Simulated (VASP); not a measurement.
Set up this calculation in VASP 6.6.1, as the native input.

| Item | Value |
| --- | --- |
| Task | single point |
| Functional | PBE |
| Potentials or basis | VASP PAW PBE potentials, release 64 (Sc_sv, Zn) |
| Cutoff | 500 eV |
| k mesh | 4 × 4 × 4 |
| Occupations | gaussian, width 0.1 eV |
| Spin | collinear spin |
| Starting moments | [1.0, 1.0, 1.0, 1.0, 0.0] μB |
| Dipole correction | no |
| Further INCAR settings | ALGO = Normal; EDIFF = 1e-06; NBANDS = 40 |

The structure of Sc4Zn lies in POSCAR:

```
Sc4Zn
1.0
   -3.1707146775      3.1707146775      3.1707146775
    3.1707146775     -3.1707146775      3.1707146775
    3.1707146775      3.1707146775     -3.1707146775
Sc Zn
4 1
Direct
    0.0000000000      0.0000000000      0.5000000000
    0.0000000000      0.5000000000      0.0000000000
    0.5000000000      0.0000000000      0.0000000000
    0.5000000000      0.5000000000      0.5000000000
    0.0000000000      0.0000000000      0.0000000000
```

The cell was generated, and may not be a known phase.

These files were run (other wordings do the same):

INCAR

```
SYSTEM = Sc4Zn
PREC = Accurate ; ENCUT = 500
EDIFF = 1E-6 ; ISMEAR = 0
SIGMA = 0.1 ; LREAL = .FALSE.
LASPH = .TRUE. ; NELM = 200
ALGO = Normal ; ISIF = 2
LWAVE = .FALSE. ; LCHARG = .FALSE.
ISPIN = 2 ; MAGMOM = 1 1 1 1 0
LORBIT = 11 ; LMAXMIX = 4
GGA = PE ; NBANDS = 40
GGA_COMPAT = .FALSE.
```

KPOINTS

```
regular mesh
0
G
  4 4 4
  0 0 0
```

Potentials or basis: VASP PAW PBE potentials, release 64 (Sc_sv, Zn).

The run is started by

```sh
$ cat potpaw_PBE.64/Sc_sv/POTCAR potpaw_PBE.64/Zn/POTCAR > POTCAR
$ mpirun -np 1 vasp_std > vasp.out
```

It gave:

* Pressure: 0.3 GPa
* Net moment: 1.73 μB per cell
* Site moments: Sc +0.29; Zn +0.01 μB
* Valence electrons inside the program's atomic spheres: Sc 9.37; Zn 11.00

Wall time 2.6 min on 1 thread of Intel Xeon 8481C, on a shared host, peak memory 0.31 GiB.
